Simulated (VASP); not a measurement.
Input of a VASP 6.6.1 run:

INCAR

```
  ALGO = Normal
  EDIFF = 1E-6
  ENCUT = 520
  GGA = PE
  ISIF = 2
  ISMEAR = 0
  LASPH = T
  LCHARG = F
  LREAL = F
  LWAVE = F
  NBANDS = 16
  NELM = 80
  PREC = Accurate
  SIGMA = 0.1
```

KPOINTS

```
k-points
0
Gamma
  6 6 6
```

POSCAR

```
TiTe
1.0
    3.7160723400      0.0000000000      0.0000000000
    0.0000000000      3.7160723400      0.0000000000
    0.0000000000      0.0000000000      3.7160723400
Ti Te
1 1
Direct
    0.0000000000      0.0000000000      0.0000000000
    0.5000000000      0.5000000000      0.5000000000
```

Potentials or basis: VASP PAW PBE potentials, release 64 (Ti_sv, Te).

Command:

```sh
$ cat potpaw_PBE.64/Ti_sv/POTCAR potpaw_PBE.64/Te/POTCAR > POTCAR
$ mpirun -np 1 vasp_std > vasp.out
```

(1) Predict the pressure.

(2) What does it give for the band gap on the k mesh?

Answers

(1) -13.3 GPa.

(2) zero (band 9 reaches 8.64 eV, above the bottom of band 10 at 6.42 eV).

Caveat: spin-orbit coupling is left out, which moves the levels of the heavy elements.

The PBE single point behind this (2 atoms in its input) needed 18 s of wall time on one MPI rank of Intel Xeon Platinum 8488C (Sapphire Rapids). The host was shared with other jobs, which can slow a run.
